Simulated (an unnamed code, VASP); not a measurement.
One calculation of Os, two programs

```
CELL_PARAMETERS angstrom
2.73410 0.01367 0.01367
-1.35521 2.36096 0.00500
0.02160 0.02160 4.31970
ATOMIC_POSITIONS crystal
Os 0.33333 0.66667 0.25000
Os 0.66667 0.33333 0.75000
```

Change from the starting cell: equal xy, yz and zx shear strains of +1 %, crystal datasets.

Alike in both runs: task electric field gradients; functional PBE; k mesh 15 × 15 × 9; occupations fermi-dirac, width 0.05 eV; no spin polarisation.

```csv
,VASP,unnamed code
version,VASP 6.6.1,unnamed code
potentials or method,"VASP PAW PBE potentials, release 64 (Os), cutoff 520 eV","all-electron PAW with datasets made for the crystal, scalar-relativistic"
```

|  | VASP | unnamed code | unnamed code less VASP |
| --- | --- | --- | --- |
| pressure (GPa) | 8.8 | 8.8 | -0.04 |
| traceless stress, the component that is largest in VASP (GPa) | -2.80 | -2.81 | -0.013 |
| rms of the force components (eV/Å) | 0.015 | 0.016 | +0.0008 |
| size of Vzz on the site where it differs most (V/Å²) | 81.2 | 61.7 | -19.56 |

Atom by atom the forces differ by 0.001 eV/Å (rms over components). The unnamed code ran all-electron here, and VASP with PAW potentials.

Spin-orbit coupling is off throughout.

Cost of the runs:

- unnamed code: 81 s of wall time on 1 thread of an Arm Neoverse V2, started by `dft run input.yaml --threads 1 --pin off --max-ram 3072MiB --backend cpu --events-out ev --progress --plain --runs-dir out`.

Each time is that of a single run on a shared host, so it is rough. A time includes anything else that the run computed. The unnamed code was a development build.
